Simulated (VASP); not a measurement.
# MnPt (P4/mmm) in VASP: a series of runs, part 2 of 2

VASP 6.6.1. Earlier steps stand in the parts before.

### 3 Single point, LDA, collinear spin, ferromagnetic start (13.07 Å³/atom)

This run uses another cell than the first one, of 13.07 Å³/atom.

INCAR

```
SYSTEM = MnPt
PREC = Accurate ; ENCUT = 520
EDIFF = 1E-7 ; ISMEAR = 0
SIGMA = 0.2 ; LREAL = .False.
LASPH = .True. ; NELM = 150
ALGO = Normal ; ISIF = 2
LWAVE = .False. ; LCHARG = .True.
ISPIN = 2 ; MAGMOM = 2.1 0.12
LORBIT = 11 ; LMAXMIX = 4
LELF = .True. ; LVHAR = .True.
NBANDS = 22
```

KPOINTS

```
Automatic mesh
0
Gamma
  16 16 12
  0 0 0
```

POSCAR

```
MnPt
1.0
    2.6570104251      0.0000000000      0.0000000000
    0.0000000000      2.6570104251      0.0000000000
    0.0000000000      0.0000000000      3.7039070173
Mn Pt
1 1
Direct
    0.0000000000      0.0000000000      0.0000000000
    0.5000000000      0.5000000000      0.5000000000
```

Potentials or basis: VASP PAW LDA potentials, release 64 (Mn_pv, Pt).

Run with:

```sh
cat potpaw_LDA.64/Mn_pv/POTCAR potpaw_LDA.64/Pt/POTCAR > POTCAR
mpirun -np 1 vasp_std > vasp.out
```

OUTCAR:

```text
SYSTEM = MnPt
   PREC = Accurate
   ENCUT = 520
   EDIFF = 1E-7
   ISMEAR = 0
   LREAL = .False.
   LASPH = .True.
   NELM = 150
   ISIF = 2
   ISPIN = 2
   LORBIT = 11

 ion  position               nearest neighbor table
   1  0.000  0.000  0.000-   2 2.64   2 2.64   2 2.64   2 2.64   2 2.64   2 2.64   2 2.64   2 2.64

   2  0.500  0.500  0.500-   1 2.64   1 2.64   1 2.64   1 2.64   1 2.64   1 2.64   1 2.64   1 2.64

  LATTYP: Found a simple tetragonal cell.
 ALAT       =     2.6570104251
 C/A-ratio  =     1.3940129788

  Lattice vectors:

 A1 = (   2.6570104251,   0.0000000000,   0.0000000000)
 A2 = (   0.0000000000,   2.6570104251,   0.0000000000)
 A3 = (   0.0000000000,   0.0000000000,   3.7039070173)

Analysis of symmetry for initial positions (statically):
=====================================================================
 Subroutine PRICEL returns:
 Original cell was already a primitive cell.

 Routine SETGRP: Setting up the symmetry group for a
 simple tetragonal supercell.

 Subroutine GETGRP returns: Found 16 space group operations
 (whereof 16 operations were pure point group operations)
 out of a pool of 16 trial point group operations.

The static configuration has the point symmetry D_4h.

Analysis of symmetry for dynamics (positions and initial velocities):
=====================================================================
 Subroutine PRICEL returns:
 Original cell was already a primitive cell.

 Routine SETGRP: Setting up the symmetry group for a
 simple tetragonal supercell.

 Subroutine GETGRP returns: Found 16 space group operations
 (whereof 16 operations were pure point group operations)
 out of a pool of 16 trial point group operations.

The dynamic configuration has the point symmetry D_4h.

Analysis of structural, dynamic, and magnetic symmetry:
=====================================================================
 Subroutine PRICEL returns:
 Original cell was already a primitive cell.

 Routine SETGRP: Setting up the symmetry group for a
 simple tetragonal supercell.

 Subroutine GETGRP returns: Found 16 space group operations
 (whereof 16 operations were pure point group operations)
 out of a pool of 16 trial point group operations.

The overall configuration has the point symmetry D_4h.

 Subroutine INISYM returns: Found 16 space group operations
 (whereof 16 operations are pure point group operations),
 and found     1 'primitive' translations

----------------------------------------------------------------------------------------

                                     Primitive cell

  volume of cell :      26.1485

  direct lattice vectors                    reciprocal lattice vectors
     2.657010425  0.000000000  0.000000000     0.376362844  0.000000000  0.000000000
     0.000000000  2.657010425  0.000000000     0.000000000  0.376362844  0.000000000
     0.000000000  0.000000000  3.703907017     0.000000000  0.000000000  0.269985179

  length of vectors
     2.657010425  2.657010425  3.703907017     0.376362844  0.376362844  0.269985179

  position of ions in fractional coordinates (direct lattice)
     0.000000000  0.000000000  0.000000000
     0.500000000  0.500000000  0.500000000

  ion indices of the primitive-cell ions
   primitive index   ion index
                 1           1
[... 60 lines left out ...]
   ions per type =               1   1
   NGX,Y,Z   is equivalent  to a cutoff of  12.51, 12.51, 12.57 a.u.
   NGXF,Y,Z  is equivalent  to a cutoff of  25.03, 25.03, 25.14 a.u.
 SYSTEM =  MnPt
   PREC   = accura    normal or accurate (medium, high low for compatibility)
   ISTART =      0    job   : 0-new  1-cont  2-samecut
   ICHARG =      2    charge: 1-file 2-atom 10-const
   ISPIN  =      2    spin polarized calculation?
   LNONCOLLINEAR =      F non collinear calculations
   LSORBIT =      F    spin-orbit coupling
   LASPH  =      T    aspherical Exc in radial PAW
   ENCUT  =  520.0 eV  38.22 Ry    6.18 a.u.   4.94  4.94  6.89*2*pi/ulx,y,z
   NELM   =    150;   NELMIN=  2; NELMDL= -5     # of ELM steps
   EDIFF  = 0.1E-06   stopping-criterion for ELM
   LREAL  =      F    real-space projection
   EDIFFG = 0.1E-05   stopping-criterion for IOM
   NSW    =      0    number of steps for IOM
   IBRION =     -1    ionic relax: 0-MD 1-quasi-New 2-CG
   NFREE  =      0    steps in history (QN), initial steepest desc. (CG)
   ISIF   =      2    stress and relaxation
   ISYM   =      2    0-nonsym 1-usesym 2-fastsym
   POTIM  = 0.5000    time-step for ionic-motion
   TEBEG  =    0.0;   TEEND  =   0.0 temperature during run
   PSTRESS=    0.0 pullay stress
   NELECT =      23.0000    total number of electrons
   NUPDOWN=      -1.0000    fix difference up-down
   EMIN   =  10.00;   EMAX   =-10.00  energy-range for DOS
   EFERMI =   0.00;   METHOD = LEGACY
   ISMEAR =     0;   SIGMA  =   0.20  broadening in eV -4-tet -1-fermi 0-gaus
   EFERMI_NEDOS =   21; number of points for ismear=-14 and -15
   IALGO  =     38    algorithm
   IMIX   =      4    mixing-type and parameters
     AMIX     =   0.40;   BMIX     =  1.00
     AMIX_MAG =   1.60;   BMIX_MAG =  1.00
  volume/ion in A,a.u.               =      13.07        88.23
  Fermi-wavevector in a.u.,A,eV,Ry     =   1.568563  2.964154 33.475628  2.460389
  Thomas-Fermi vector in A             =   2.670575
   LORBIT       =     11    0 simple, 1 ext, 2 COOP (PROOUT), +10 PAW based schemes
   GGA     = CA    functional components
   LHFCALC =     F    Hartree Fock is set to
   AEXX    =    0.0000 exact exchange contribution
   IVDW    =     0    specifies the selected vdW correction
   LEPSILON=     F    determine dielectric tensor
   LRPA    =     F    only Hartree local field effects (RPA)
 spin polarized calculation
 Gauss-broadening in eV      SIGMA  =   0.20
  energy-cutoff  :      520.00
  volume of cell :       26.15
 maximum number of plane-waves:       724
 NGX is ok and might be reduce to    20

 number of electron      23.0000020 magnetization       2.0545111

 Free energy of the ion-electron system (eV)
  ---------------------------------------------------
  ext. energy  EPLUGINS =         0.00000000
  ---------------------------------------------------
  free energy    TOTEN  =       -17.78452651 eV

  energy without entropy =      -17.72809510  energy(sigma->0) =      -17.75631081

 E-fermi :  11.0720     XC(G=0): -13.8852

 val. band max:       11.0682564276   @ k =   0.2500   0.0625   0.4167
 cond. band min:      11.0720651383   @ k =   0.1875   0.0625   0.3333
 fundamental gap:      0.0038087107
 Fermi energy:        11.0719757394

 spin component 1

 k-point     1 :       0.0000    0.0000    0.0000
  band No.  band energies     occupation
      1     -37.5783      1.00000
      2     -37.2678      1.00000
      3     -37.2678      1.00000
      4       0.9944      1.00000
      5       4.1868      1.00000
      6       4.2225      1.00000
[... 589 lines left out ...]
     21      28.2158      0.00000
     22      34.2833      0.00000

 [... further k-points ...]

 spin component 2

 k-point     1 :       0.0000    0.0000    0.0000
  band No.  band energies     occupation
      1     -35.5735      1.00000
      2     -35.4113      1.00000
      3     -35.4113      1.00000
      4       1.1752      1.00000
      5       4.3335      1.00000
      6       4.5291      1.00000
[... 589 lines left out ...]
     21      28.5921      0.00000
     22      34.7298      0.00000

 [... further k-points ...]
[... 5 lines left out ...]
  --------------------------------------------------------------------------------------
  -------------------------------------------------------------------------------------
  Total       -0.8597429     -0.8597429     -0.7666409      0.0000000      0.0000000      0.0000000
  in kB      -52.6784006    -52.6784006    -46.9738292      0.0000000      0.0000000      0.0000000
  external PRESSURE =     -50.7768768 kB  Pullay stress =       0.0000000 kB

 VOLUME and BASIS-vectors are now :
 -----------------------------------------------------------------------------
  energy-cutoff  :      520.00
  volume of cell :       26.15
      direct lattice vectors                 reciprocal lattice vectors
     2.657010425  0.000000000  0.000000000     0.376362844  0.000000000  0.000000000
     0.000000000  2.657010425  0.000000000     0.000000000  0.376362844  0.000000000
     0.000000000  0.000000000  3.703907017     0.000000000  0.000000000  0.269985179

 POSITION                                       TOTAL-FORCE (eV/Angst)
 -----------------------------------------------------------------------------------
      0.00000      0.00000      0.00000         0.000000      0.000000      0.000000
      1.32851      1.32851      1.85195         0.000000      0.000000      0.000000
 -----------------------------------------------------------------------------------
    total drift:                               -0.000000      0.000000      0.000000

  FREE ENERGIE OF THE ION-ELECTRON SYSTEM (eV)
  ---------------------------------------------------
  free  energy   TOTEN  =       -17.7845265127 eV

  energy  without entropy=      -17.7280950973  energy(sigma->0) =      -17.75631081

 total charge

# of ion       s       p       d       tot
------------------------------------------
    1        0.338   6.310   5.099  11.747
    2        0.764   0.784   8.026   9.574
--------------------------------------------------
tot          1.102   7.094  13.125  21.321

 magnetization (x)

# of ion       s       p       d       tot
------------------------------------------
    1        0.004   0.008   1.906   1.917
    2       -0.018  -0.033   0.126   0.075
--------------------------------------------------
tot         -0.014  -0.026   2.031   1.992
```

OSZICAR:

```text
N       E                     dE             d eps       ncg     rms          rms(c)
DAV:   1     0.191007333172E+03    0.19101E+03   -0.12158E+04 27844   0.121E+03
DAV:   2    -0.126171203693E+02   -0.20362E+03   -0.19435E+03 28752   0.334E+02
DAV:   3    -0.196600031722E+02   -0.70429E+01   -0.69859E+01 31656   0.676E+01
DAV:   4    -0.197243030075E+02   -0.64300E-01   -0.64287E-01 31920   0.637E+00
DAV:   5    -0.197253363321E+02   -0.10333E-02   -0.10333E-02 33116   0.838E-01    0.184E+01
DAV:   6    -0.192807740529E+02    0.44456E+00   -0.17778E+01 30174   0.372E+01    0.149E+01
DAV:   7    -0.183373230068E+02    0.94345E+00   -0.22456E+01 31546   0.367E+01    0.101E+01
DAV:   8    -0.177956597357E+02    0.54166E+00   -0.13429E+00 32138   0.915E+00    0.290E+00
DAV:   9    -0.177781069872E+02    0.17553E-01   -0.12033E-01 34548   0.225E+00    0.133E+00
DAV:  10    -0.177829746657E+02   -0.48677E-02   -0.13767E-02 33860   0.985E-01    0.838E-01
DAV:  11    -0.177844866789E+02   -0.15120E-02   -0.79031E-03 32132   0.723E-01    0.338E-01
DAV:  12    -0.177845094641E+02   -0.22785E-04   -0.56424E-04 31448   0.193E-01    0.156E-01
DAV:  13    -0.177845245969E+02   -0.15133E-04   -0.59124E-05 31740   0.529E-02    0.422E-02
DAV:  14    -0.177845263618E+02   -0.17650E-05   -0.50830E-06 32256   0.201E-02    0.128E-02
DAV:  15    -0.177845265550E+02   -0.19315E-06   -0.89712E-07 30582   0.800E-03    0.537E-03
DAV:  16    -0.177845265127E+02    0.42258E-07   -0.34279E-07 18818   0.451E-03
   1 F= -.17784527E+02 E0= -.17756311E+02  d E =-.564314E-01  mag=     2.0546
```

Run time: 7.2 min. Hardware: 1 thread of AMD EPYC (Zen 3), shared host; peak memory 0.33 GiB.

What came out:

```yaml
Free_energy: -17.7845 eV
Pressure: -5.1 GPa
Net_moment: 2.05 μB per cell
Site_moments: Mn +1.92; Pt +0.07 μB
Valence_electrons_inside_the_program's_atomic_spheres: Mn 11.75; Pt 9.57
```

Levels at points of the mesh, in eV from the Fermi level:
Spin up:
```tsv
k point	band 9	band 10	band 11	band 12	band 13	band 14	band 15	band 16	band 17	band 18
(0.00, 0.00, 0.00)	-2.25	-1.42	-1.04	0.16	0.56	0.56	2.14	10.63	12.35	12.35
(0.50, 0.00, 0.00)	-2.76	-2.60	-1.94	-1.28	-0.79	1.71	2.23	11.23	11.32	12.89
(0.50, 0.50, 0.00)	0.15	0.54	0.60	0.60	0.64	1.88	1.88	8.68	11.47	11.76
(0.00, 0.00, 0.50)	-2.47	-2.47	-1.64	-1.04	-1.04	-1.02	-0.31	16.07	16.71	16.86
(0.50, 0.00, 0.50)	-2.14	-0.64	-0.49	0.11	0.23	0.25	0.25	5.55	8.09	15.79
(0.50, 0.50, 0.50)	-2.82	-2.16	-1.02	0.55	0.64	7.50	7.50	8.92	9.26	9.26
```
Spin down:
| k point | band 9 | band 10 | band 11 | band 12 | band 13 | band 14 |
| --- | --- | --- | --- | --- | --- | --- |
| (0.00, 0.00, 0.00) | -1.12 | -1.07 | 0.43 | 1.85 | 1.88 | 1.88 |
| (0.50, 0.00, 0.00) | -1.89 | -1.52 | -1.16 | 0.47 | 0.83 | 2.38 |
| (0.50, 0.50, 0.00) | 1.12 | 1.87 | 1.89 | 1.89 | 2.11 | 2.11 |
| (0.00, 0.00, 0.50) | -2.41 | -1.71 | -0.95 | -0.01 | 0.52 | 0.52 |
| (0.50, 0.00, 0.50) | -0.66 | -0.47 | -0.22 | 0.80 | 1.65 | 1.67 |
| (0.50, 0.50, 0.50) | -1.65 | -1.65 | 0.66 | 0.79 | 2.19 | 8.04 |

Caveat: the cell stands under tension; spin-orbit coupling is left out, which moves the levels of the heavy elements.
